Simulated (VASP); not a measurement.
Runs of VASP 6.6.1 on GaSb. The structure is that of space group Immm (No. 71), or close to it. The cells are those of the table. 

```tsv
cell	gap on the mesh (eV)	pressure (GPa)
a = 3.956 Å, angles 128.3, 96.1, 105.9°, 2 atoms	none	11.7
a = 4.199 Å, angles 137.5, 116.2, 79.6°, 2 atoms	none	9.1
a = 3.997 Å, angles 130.8, 93.3, 106.8°, 2 atoms	none	(a)
a = 4.230 Å, angles 139.7, 113.6, 80.7°, 2 atoms	none	8.7
```

Alike in all rows: task single point; level LDA; potentials or basis VASP PAW LDA potentials, release 64 (Ga_d, Sb); no spin polarisation; k mesh 16 × 16 × 16; cutoff (eV) 520; smearing gaussian 0.15 eV.

**Question.** Estimate the missing entries.

**Answer.** (a) 11.6.

Caveats: spin-orbit coupling is left out, which moves the levels of the heavy elements; the stress differs along the axes, from -6 to 47 GPa (at least some runs); the stress differs along the axes, from -10 to 19 GPa (at least some runs); the stress differs along the axes, from -10 to 18 GPa (at least some runs).

A k mesh can miss the band edges, and the runs leave out spin-orbit coupling on Ga, Sb.

A gap of «none» marks levels without a gap at the run's occupations.

Timing: 4 timed runs behind this (LDA single point; inputs of 2 atoms) needed 4.6 to 5.9 min of wall time each, on one MPI rank of AMD EPYC 7R43 (Zen 3). Launch command: `mpirun -np 1 vasp_std > vasp.out`. The hosts were shared with other jobs.
